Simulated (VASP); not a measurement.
# IrPt3 (Pm-3m) in VASP: a series of runs

The runs below take IrPt3 through relaxation of cell and atoms, single point, with LDA.

Program: VASP 6.6.1. These are calculated values, not measurements. Logs are shortened: lines on timing, memory, paths and dates and some standing lists are left out, and cuts for length are marked.

**1. The cell of the first run**

It takes space group Pm-3m (No. 221, cubic). The conventional cell has a = 3.950 Å, b = 3.950 Å, c = 3.950 Å, α = 90.00°, β = 90.00°, γ = 90.00°. Within 3.7 Å of Ir (site symmetry m-3m) lie 12 Pt at 2.79 Å. Pt (site symmetry 4/mmm) has 4 Ir at 2.79 Å and 8 Pt at 2.79 Å within 3.7 Å.

**2. Relaxation of cell and atoms, LDA**

Contents of INCAR:

```
PREC = Accurate
ENCUT = 500
EDIFF = 1E-7
ISMEAR = 0
SIGMA = 0.1
LREAL = False
LASPH = True
NELM = 120
ALGO = Normal
ISIF = 3
LWAVE = False
LCHARG = False
GGA = CA
IBRION = 2
NSW = 60
EDIFFG = -0.03
GGA_COMPAT = False
NELMIN = 4
```

Contents of KPOINTS:

```
Automatic mesh
0
Gamma
  6 6 6
```

Contents of POSCAR:

```
IrPt3
1.0
    3.9500000000      0.0000000000      0.0000000000
    0.0000000000      3.9500000000      0.0000000000
    0.0000000000      0.0000000000      3.9500000000
Ir Pt
1 3
Direct
    0.0000000000      0.0000000000      0.0000000000
    0.0000000000      0.5000000000      0.5000000000
    0.5000000000      0.0000000000      0.5000000000
    0.5000000000      0.5000000000      0.0000000000
```

Potentials or basis: VASP PAW LDA potentials, release 64 (Ir, Pt).

The run is started by

```console
$ cat potpaw_LDA.64/Ir/POTCAR potpaw_LDA.64/Pt/POTCAR > POTCAR
$ mpirun -np 1 vasp_std > vasp.out
```

OUTCAR:

```text
PREC = Accurate
   ENCUT = 500
   EDIFF = 1E-7
   ISMEAR = 0
   LREAL = False
   LASPH = True
   NELM = 120
   ISIF = 3
   GGA = CA
   IBRION = 2
   NSW = 60
   EDIFFG = -0.03
   NELMIN = 4

 ion  position               nearest neighbor table
   1  0.000  0.000  0.000-   2 2.79   3 2.79   4 2.79   2 2.79   3 2.79   2 2.79   4 2.79   2 2.79
                             3 2.79   4 2.79   3 2.79   4 2.79
   2  0.000  0.500  0.500-   1 2.79   3 2.79   4 2.79   1 2.79   4 2.79   1 2.79   3 2.79   1 2.79
                             3 2.79   4 2.79   4 2.79   3 2.79
   3  0.500  0.000  0.500-   1 2.79   2 2.79   4 2.79   1 2.79   4 2.79   2 2.79   4 2.79   4 2.79
                             1 2.79   2 2.79   1 2.79   2 2.79
   4  0.500  0.500  0.000-   1 2.79   2 2.79   3 2.79   2 2.79   3 2.79   1 2.79   3 2.79   3 2.79
                             1 2.79   2 2.79   2 2.79   1 2.79

  LATTYP: Found a simple cubic cell.
 ALAT       =     3.9500000000

  Lattice vectors:

 A1 = (   3.9500000000,   0.0000000000,   0.0000000000)
 A2 = (   0.0000000000,   3.9500000000,   0.0000000000)
 A3 = (   0.0000000000,   0.0000000000,   3.9500000000)

Analysis of symmetry for initial positions (statically):
=====================================================================
 Subroutine PRICEL returns:
 Original cell was already a primitive cell.

 Routine SETGRP: Setting up the symmetry group for a
 simple cubic supercell.

 Subroutine GETGRP returns: Found 48 space group operations
 (whereof 48 operations were pure point group operations)
 out of a pool of 48 trial point group operations.

The static configuration has the point symmetry O_h .

Analysis of symmetry for dynamics (positions and initial velocities):
=====================================================================
 Subroutine PRICEL returns:
 Original cell was already a primitive cell.

 Routine SETGRP: Setting up the symmetry group for a
 simple cubic supercell.

 Subroutine GETGRP returns: Found 48 space group operations
 (whereof 48 operations were pure point group operations)
 out of a pool of 48 trial point group operations.

The dynamic configuration has the point symmetry O_h .

 Subroutine INISYM returns: Found 48 space group operations
 (whereof 48 operations are pure point group operations),
 and found     1 'primitive' translations

----------------------------------------------------------------------------------------

                                     Primitive cell

  volume of cell :      61.6299

  direct lattice vectors                    reciprocal lattice vectors
     3.950000000  0.000000000  0.000000000     0.253164557  0.000000000  0.000000000
     0.000000000  3.950000000  0.000000000     0.000000000  0.253164557  0.000000000
     0.000000000  0.000000000  3.950000000     0.000000000  0.000000000  0.253164557

  length of vectors
     3.950000000  3.950000000  3.950000000     0.253164557  0.253164557  0.253164557

  position of ions in fractional coordinates (direct lattice)
     0.000000000  0.000000000  0.000000000
     0.000000000  0.500000000  0.500000000
     0.500000000  0.000000000  0.500000000
     0.500000000  0.500000000  0.000000000

  ion indices of the primitive-cell ions
   primitive index   ion index
                 1           1
                 2           2
                 3           3
                 4           4

----------------------------------------------------------------------------------------

 KPOINTS: Automatic mesh

Automatic generation of k-mesh.
 Grid dimensions read from file:
 generate k-points for:    6    6    6

 Generating k-lattice:

  Cartesian coordinates                     Fractional coordinates (reciprocal lattice)
     0.042194093  0.000000000  0.000000000     0.166666667  0.000000000  0.000000000
     0.000000000  0.042194093  0.000000000     0.000000000  0.166666667  0.000000000
     0.000000000  0.000000000  0.042194093     0.000000000  0.000000000  0.166666667

  Length of vectors
     0.042194093  0.042194093  0.042194093

  Shift w.r.t. Gamma in fractional coordinates (k-lattice)
     0.000000000  0.000000000  0.000000000

 Subroutine IBZKPT returns following result:
 ===========================================

 Found     20 irreducible k-points:

 Following reciprocal coordinates:
            Coordinates               Weight
  0.000000  0.000000  0.000000      1.000000
  0.166667  0.000000  0.000000      6.000000
  0.333333  0.000000  0.000000      6.000000
  0.500000  0.000000  0.000000      3.000000
  0.166667  0.166667  0.000000     12.000000
  0.333333  0.166667  0.000000     24.000000
[... 12 lines left out ...]
  0.500000  0.500000  0.333333      6.000000
  0.500000  0.500000  0.500000      1.000000
   k-points           NKPTS =     20   k-points in BZ     NKDIM =     20   number of bands    NBANDS=     23
   number of dos      NEDOS =    301   number of ions     NIONS =      4
   total plane-waves  NPLWV =  27000
   dimension x,y,z NGX =    30 NGY =   30 NGZ =   30
   dimension x,y,z NGXF=    60 NGYF=   60 NGZF=   60
   ions per type =               1   3
   NGX,Y,Z   is equivalent  to a cutoff of  12.63, 12.63, 12.63 a.u.
   NGXF,Y,Z  is equivalent  to a cutoff of  25.25, 25.25, 25.25 a.u.
 SYSTEM =  unknown system
   PREC   = accura    normal or accurate (medium, high low for compatibility)
   ISTART =      0    job   : 0-new  1-cont  2-samecut
   ICHARG =      2    charge: 1-file 2-atom 10-const
   ISPIN  =      1    spin polarized calculation?
   LNONCOLLINEAR =      F non collinear calculations
   LSORBIT =      F    spin-orbit coupling
   LASPH  =      T    aspherical Exc in radial PAW
   ENCUT  =  500.0 eV  36.75 Ry    6.06 a.u.   7.20  7.20  7.20*2*pi/ulx,y,z
   NELM   =    120;   NELMIN=  4; NELMDL= -5     # of ELM steps
   EDIFF  = 0.1E-06   stopping-criterion for ELM
   LREAL  =      F    real-space projection
   EDIFFG = -.3E-01   stopping-criterion for IOM
   NSW    =     60    number of steps for IOM
   IBRION =      2    ionic relax: 0-MD 1-quasi-New 2-CG
   NFREE  =      1    steps in history (QN), initial steepest desc. (CG)
   ISIF   =      3    stress and relaxation
   ISYM   =      2    0-nonsym 1-usesym 2-fastsym
   POTIM  = 0.5000    time-step for ionic-motion
   TEBEG  =    0.0;   TEEND  =   0.0 temperature during run
   PSTRESS=    0.0 pullay stress
   NELECT =      39.0000    total number of electrons
   NUPDOWN=      -1.0000    fix difference up-down
   EMIN   =  10.00;   EMAX   =-10.00  energy-range for DOS
   EFERMI =   0.00;   METHOD = LEGACY
   ISMEAR =     0;   SIGMA  =   0.10  broadening in eV -4-tet -1-fermi 0-gaus
   EFERMI_NEDOS =   21; number of points for ismear=-14 and -15
   IALGO  =     38    algorithm
   IMIX   =      4    mixing-type and parameters
     AMIX     =   0.40;   BMIX     =  1.00
     AMIX_MAG =   1.60;   BMIX_MAG =  1.00
  volume/ion in A,a.u.               =      15.41       103.97
  Fermi-wavevector in a.u.,A,eV,Ry     =   1.405506  2.656021 26.877577  1.975446
  Thomas-Fermi vector in A             =   2.527960
   LORBIT       =      0    0 simple, 1 ext, 2 COOP (PROOUT), +10 PAW based schemes
   GGA     = CA    functional components
   LHFCALC =     F    Hartree Fock is set to
   AEXX    =    0.0000 exact exchange contribution
   IVDW    =     0    specifies the selected vdW correction
   LEPSILON=     F    determine dielectric tensor
   LRPA    =     F    only Hartree local field effects (RPA)
 conjugate gradient relaxation of ions
 non-spin polarized calculation
 Gauss-broadening in eV      SIGMA  =   0.10
  energy-cutoff  :      500.00
  volume of cell :       61.63
 maximum number of plane-waves:      1596
 NGX is ok and might be reduce to    30

--------------------------------------- Ionic step        1  -------------------------------------------

 number of electron      39.0000009 magnetization

 Free energy of the ion-electron system (eV)
  ---------------------------------------------------
  ext. energy  EPLUGINS =         0.00000000
  ---------------------------------------------------
  free energy    TOTEN  =       -32.39019023 eV

  energy without entropy =      -32.36200648  energy(sigma->0) =      -32.37609836

------------------------ aborting loop because EDIFF is reached ----------------------------------------

  FORCE on cell =-STRESS in cart. coord.  units (eV):
  Direction    XX          YY          ZZ          XY          YZ          ZX
  --------------------------------------------------------------------------------------
  -------------------------------------------------------------------------------------
  Total       -6.0299168     -6.0299168     -6.0299168     -0.0000000     -0.0000000      0.0000000
  in kB     -156.7583255   -156.7583255   -156.7583255     -0.0000000     -0.0000000      0.0000000
  external PRESSURE =    -156.7583255 kB  Pullay stress =       0.0000000 kB
[... 137 lines left out ...]
  energy  without entropy=      -32.5344031437  energy(sigma->0) =      -32.54751218

--------------------------------------- Ionic step        5  -------------------------------------------

 number of electron      38.9999991 magnetization

 Free energy of the ion-electron system (eV)
  ---------------------------------------------------
  ext. energy  EPLUGINS =         0.00000000
  ---------------------------------------------------
  free energy    TOTEN  =       -32.56067949 eV

  energy without entropy =      -32.53448304  energy(sigma->0) =      -32.54758126

 E-fermi :  11.3685     XC(G=0): -13.9047

 val. band max:       11.3396620088   @ k =   0.3333   0.3333   0.1667
 cond. band min:      11.3762377045   @ k =   0.5000   0.3333   0.3333
 fundamental gap:      0.0365756958
 Fermi energy:        11.3685473032

 k-point     1 :       0.0000    0.0000    0.0000
  band No.  band energies     occupation
      1       0.6330      2.00000
      2       3.7448      2.00000
      3       3.8206      2.00000
      4       3.8206      2.00000
      5       4.2699      2.00000
      6       4.2699      2.00000
[... 540 lines left out ...]
  FREE ENERGIE OF THE ION-ELECTRON SYSTEM (eV)
  ---------------------------------------------------
  free  energy   TOTEN  =       -32.5606794901 eV

  energy  without entropy=      -32.5344830390  energy(sigma->0) =      -32.54758126

 reached required accuracy - stopping structural energy minimisation
```

Wall time 52 s (1 thread of Intel Xeon (Emerald Rapids), shared host); peak memory 0.18 GiB.

What came out:

| Quantity | Value |
| --- | --- |
| Free energy | -32.5607 eV |
| Relaxed volume | 14.58 Å³/atom |
| Relaxed cell | a = 3.878 Å, b = 3.878 Å, c = 3.878 Å, α = 90.00°, β = 90.00°, γ = 90.00° |
| Space group after relaxing (to 0.1 Å) | Pm-3m (No. 221) |
| Energy gained by relaxing | 42.6 meV/atom |
| Ionic steps | 5 |
| Pressure after relaxing | 0.0 GPa |
| Band gap on the k mesh | zero (an odd number of electrons rules out a gap without spin polarisation) |

Step by step:
| step | energy change (eV) | largest force (eV/Å) | pressure (GPa) | volume (Å³) |
| --- | --- | --- | --- | --- |
| 1 | 0.0000 | 0.0000 | -15.68 | 61.63 |
| 2 | 1.9479 | 0.0000 | 88.15 | 49.14 |
| 3 | -0.1696 | 0.0000 | -1.25 | 58.54 |
| 4 | -0.1704 | 0.0000 | -0.33 | 58.38 |
| 5 | -0.1705 | 0.0000 | 0.03 | 58.31 |

Final structure:
```
Ir Pt
1.0
     3.87786    0.00000    0.00000
     0.00000    3.87786    0.00000
     0.00000    0.00000    3.87786
Ir Pt
1 3
Direct
  0.00000 0.00000 0.00000
  0.00000 0.50000 0.50000
  0.50000 0.00000 0.50000
  0.50000 0.50000 0.00000
```

Caveat: spin-orbit coupling is left out, which moves the levels of the heavy elements.

**3. Relaxation of cell and atoms, LDA**

This run uses another cell than the first one, of 27.10 Å³/atom.

Contents of INCAR:

```
SYSTEM = IrPt3
  PREC = Accurate
  ENCUT = 500
  EDIFF = 1E-7
  ISMEAR = 0
  SIGMA = 0.1
  LREAL = .FALSE.
  LASPH = .TRUE.
  NELM = 120
  ALGO = Normal
  ISIF = 3
  LWAVE = .FALSE.
  LCHARG = .FALSE.
  GGA = CA
  IBRION = 2
  NSW = 60
  EDIFFG = -0.03
  GGA_COMPAT = .FALSE.
  NELMIN = 4
```

Contents of KPOINTS:

```
regular mesh
0
G
  5 5 5
  0 0 0
```

Contents of POSCAR:

```
IrPt3
1.0
    4.7679306907      0.0000000000      0.0000000000
    0.0000000000      4.7679306907      0.0000000000
    0.0000000000      0.0000000000      4.7679306907
Ir Pt
1 3
Direct
    0.0000000000      0.0000000000      0.0000000000
    0.5000000000      0.0000000000      0.0000000000
    0.0000000000      0.0000000000      0.5000000000
    0.0000000000      0.5000000000      0.0000000000
```

Potentials or basis: VASP PAW LDA potentials, release 64 (Ir, Pt).

The run is started by

```console
$ cat potpaw_LDA.64/Ir/POTCAR potpaw_LDA.64/Pt/POTCAR > POTCAR
$ mpirun -np 1 vasp_std > vasp.out
```

Wall time 25 s (1 thread of Intel Xeon (Emerald Rapids), shared host); peak memory 0.18 GiB.

Results (log left out):

```
Free energy             : -24.3768 eV
Pressure after relaxing : 0.1 GPa
Band gap on the k mesh  : zero (an odd number of electrons rules out a gap without spin polarisation)
```

Final structure:
```
Ir Pt
1.0
     4.76793    0.00000    0.00000
     0.00000    4.76793    0.00000
     0.00000    0.00000    4.76793
Ir Pt
1 3
Direct
  0.00000 0.00000 0.00000
  0.50000 0.00000 0.00000
  0.00000 0.00000 0.50000
  0.00000 0.50000 0.00000
```

Levels at points of the mesh, in eV from the Fermi level:
```
           k point  band 16  band 17  band 18  band 19  band 20  band 21  band 22  band 23
(0.00, 0.00, 0.00)    -0.59     0.79     0.79     0.81     0.81     0.81     1.84     1.84
```

Caveat: the relaxation stopped at its first step, so nothing moved; the highest band is partly filled, so the run has too few bands; spin-orbit coupling is left out, which moves the levels of the heavy elements.

**4. Single point, LDA**

This run uses another cell than the first one, of 27.10 Å³/atom.

Contents of INCAR:

```
SYSTEM = IrPt3
PREC     = Accurate       ! precision mode
ENCUT    = 500            ! plane-wave cutoff, eV
EDIFF    = 1E-6           ! SCF threshold, eV
ISMEAR   = 0              ! smearing method
SIGMA    = 0.1            ! smearing width, eV
LREAL    = .False.        ! projectors in reciprocal space
LASPH    = .True.         ! aspherical terms in the spheres
NELM     = 120            ! most SCF steps
ALGO     = Normal         ! electronic algorithm
ISIF     = 2              ! what is computed and relaxed
LWAVE    = .False.        ! write WAVECAR
LCHARG   = .True.         ! write CHGCAR
GGA      = CA             ! functional
LELF     = .True.         ! ELF
LVHAR    = .True.       
NBANDS   = 28             ! bands
GGA_COMPAT= .False.
```

Contents of KPOINTS:

```
Automatic mesh
0
Gamma
  6 6 6
  0 0 0
```

POSCAR is that of step 3.

The run is started by

```console
$ cat potpaw_LDA.64/Ir/POTCAR potpaw_LDA.64/Pt/POTCAR > POTCAR
$ mpirun -np 1 vasp_std > vasp.out
```

Wall time 44 s (1 thread of Intel Xeon (Emerald Rapids), shared host); peak memory 0.2 GiB.

It converged, with:

| Item | Value |
| --- | --- |
| Free energy | -24.3641 eV |
| Pressure | 0.3 GPa |
| Band gap on the k mesh | zero (an odd number of electrons rules out a gap without spin polarisation) |

Levels at points of the mesh, in eV from the Fermi level:
| k point | band 17 | band 18 | band 19 | band 20 | band 21 | band 22 |
| --- | --- | --- | --- | --- | --- | --- |
| (0.00, 0.00, 0.00) | 0.77 | 0.77 | 0.77 | 0.78 | 0.78 | 1.80 |
| (0.50, 0.00, 0.00) | -1.27 | -1.04 | 0.09 | 0.09 | 0.60 | 0.77 |
| (0.50, 0.50, 0.00) | -1.35 | -1.08 | -0.64 | -0.18 | -0.18 | 0.07 |
| (0.50, 0.50, 0.50) | -1.10 | -1.10 | -0.97 | -0.97 | -0.97 | 0.81 |

Caveat: spin-orbit coupling is left out, which moves the levels of the heavy elements.

**5. Single point, LDA**

This run uses another cell than the first one, of 27.05 Å³/atom.

Contents of INCAR:

```
SYSTEM = IrPt3
  PREC = Accurate
  ENCUT = 500
  EDIFF = 1E-6
  ISMEAR = 0
  SIGMA = 0.1
  LREAL = .FALSE.
  LASPH = .TRUE.
  NELM = 120
  ALGO = Normal
  ISIF = 2
  LWAVE = .FALSE.
  LCHARG = .FALSE.
  GGA = CA
  NBANDS = 28
  GGA_COMPAT = .FALSE.
```

Contents of KPOINTS:

```
regular mesh
0
G
  5 5 5
  0 0 0
```

Contents of POSCAR:

```
IrPt3
1.0
    4.7651710912      0.0000000000      0.0000000000
    0.0000000000      4.7651710912      0.0000000000
    0.0000000000      0.0000000000      4.7651710912
Ir Pt
1 3
Direct
    0.0000000000      0.0000000000      0.0000000000
    0.5000000000      0.0000000000      0.0000000000
    0.0000000000      0.0000000000      0.5000000000
    0.0000000000      0.5000000000      0.0000000000
```

The run is started by

```console
$ cat potpaw_LDA.64/Ir/POTCAR potpaw_LDA.64/Pt/POTCAR > POTCAR
$ mpirun -np 1 vasp_std > vasp.out
```

It took 27 s on 1 thread of Intel Xeon 8481C, shared host; peak memory 0.18 GiB.

Results (log left out):

| Item | Value |
| --- | --- |
| Free energy | -24.3765 eV |
| Pressure | 0.2 GPa |
| Band gap on the k mesh | zero (an odd number of electrons rules out a gap without spin polarisation) |

Levels at points of the mesh, in eV from the Fermi level:
| k point | band 16 | band 17 | band 18 | band 19 | band 20 | band 21 | band 22 | band 23 |
| --- | --- | --- | --- | --- | --- | --- | --- | --- |
| (0.00, 0.00, 0.00) | -0.59 | 0.79 | 0.79 | 0.81 | 0.81 | 0.81 | 1.84 | 1.84 |

Caveat: spin-orbit coupling is left out, which moves the levels of the heavy elements.

**6. Overview**

```csv
task,cell,k mesh,gap on the mesh (eV),pressure (GPa)
relaxation of cell and atoms,"relaxed from a = 3.950 Å, 4 atoms, atomic positions A",6 × 6 × 6,none,0.0
relaxation of cell and atoms,"relaxed from a = 4.768 Å, 4 atoms, atomic positions B",5 × 5 × 5,none,0.1
single point,"a = 4.768 Å, 4 atoms, atomic positions B",6 × 6 × 6,none,0.3
single point,"a = 4.765 Å, 4 atoms, atomic positions B",5 × 5 × 5,none,0.2
```

Alike in all rows: level LDA; potentials or basis VASP PAW LDA potentials, release 64 (Ir, Pt); no spin polarisation; cutoff (eV) 500; smearing gaussian 0.1 eV.

Caveats: spin-orbit coupling is left out, which moves the levels of the heavy elements; the relaxation stopped at its first step, so nothing moved (at least some runs); the highest band is partly filled, so the run has too few bands (at least some runs).

Absolute energies hang on the potentials; compare differences alone.

The gap in the log of VASP goes by the Fermi energy; the results here count the filled bands.